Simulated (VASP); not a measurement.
A run of VASP 6.6.1:

File INCAR:

```
SYSTEM = Ga2O3
PREC = Accurate
ENCUT = 520
EDIFF = 1E-7
ISMEAR = 0
SIGMA = 0.05
LREAL = .FALSE.
LASPH = .TRUE.
NELM = 80
ALGO = Normal
ISIF = 2
LWAVE = .FALSE.
LCHARG = .FALSE.
GGA = PE
NBANDS = 55
```

File KPOINTS:

```
Automatic mesh
0
G
  6 6 6
  0 0 0
```

POSCAR

```
Ga2O3
1.0
    2.4655064421      1.4234608080      4.7680869745
   -2.4655064421      1.4234608080      4.7680869745
    0.0000000000     -2.8469216161      4.7680869745
Ga O
4 6
Direct
    0.3558687539      0.3558687539      0.3558687539
    0.1441312461      0.1441312461      0.1441312461
    0.6441312461      0.6441312461      0.6441312461
    0.8558687539      0.8558687539      0.8558687539
    0.5531733332      0.9468266668      0.2500000000
    0.2500000000      0.5531733332      0.9468266668
    0.9468266668      0.2500000000      0.5531733332
    0.4468266668      0.0531733332      0.7500000000
    0.7500000000      0.4468266668      0.0531733332
    0.0531733332      0.7500000000      0.4468266668
```

Potentials or basis: VASP PAW PBE potentials, release 64 (Ga_d, O).

Command:

```console
$ cat potpaw_PBE.64/Ga_d/POTCAR potpaw_PBE.64/O/POTCAR > POTCAR
$ mpirun -np 1 vasp_std > vasp.out
```

Hardware: 1 thread of Intel(R) Xeon(R) Platinum 8259CL CPU @ 2.50GHz (Skylake/Cascade Lake), with other jobs on the host.

Problem. How long does it take, and how much memory?

Solution. Wall time 4.5 min on 1 thread of Intel(R) Xeon(R) Platinum 8259CL CPU @ 2.50GHz (Skylake/Cascade Lake) (shared host), peak memory 0.32 GiB. Counts: scf iterations 17, k points 32.
